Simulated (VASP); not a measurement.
Input of a VASP 6.6.1 run:

File INCAR:

```
SYSTEM = B2Pd3Pt
  PREC = Accurate
  ENCUT = 630
  EDIFF = 1E-7
  ISMEAR = 0
  SIGMA = 0.2
  LREAL = .FALSE.
  LASPH = .TRUE.
  NELM = 120
  ALGO = Normal
  ISIF = 3
  LWAVE = .FALSE.
  LCHARG = .FALSE.
  GGA = PE
  IBRION = 2
  NSW = 36
  EDIFFG = -0.08
  GGA_COMPAT = .FALSE.
  NELMIN = 4
```

The input KPOINTS:

```
regular mesh
0
G
  4 5 3
  0 0 0
```

Contents of POSCAR:

```
B2Pd3Pt
1.0
    4.7000000000      0.0000000000      0.0000000000
    0.0000000000      3.1000000000      0.0000000000
    0.0000000000      0.0000000000      5.1500000000
B Pd Pt
2 3 1
Direct
    0.0000000000      0.0000000000      0.0000000000
    0.5000000000      0.5000000000      0.5000000000
    0.2400000000      0.5000000000      0.8400000000
    0.7600000000      0.5000000000      0.1600000000
    0.7400000000      0.0000000000      0.6600000000
    0.2600000000      0.0000000000      0.3400000000
```

Potentials or basis: VASP PAW PBE potentials, release 64 (B, Pd_sv_GW, Pt_sv_GW).

The run is started by

```console
$ cat potpaw_PBE.64/B/POTCAR potpaw_PBE.64/Pd_sv_GW/POTCAR potpaw_PBE.64/Pt_sv_GW/POTCAR > POTCAR
$ mpirun -np 1 vasp_std > vasp.out
```

Estimate the relaxed cell.

a = 4.732 Å, b = 3.174 Å, c = 5.194 Å, α = 90.00°, β = 91.06°, γ = 90.00°.

What does it give for the relaxed volume?

13.00 Å³/atom.

Stress tensor (GPa, compression positive):
```
-0.32  0.00  0.32
 0.00  0.56  0.00
 0.32  0.00  0.48
```

Caveat: the k points lie up to 0.40 Å⁻¹ apart in the final cell, too coarse for converged energies and pressures of a metal.

The PBE cell relaxation behind this (6 atoms in its input) took 7.1 min of wall time on one MPI rank of Intel Xeon 6975P-C (Granite Rapids). The host was shared, so the time is rough.
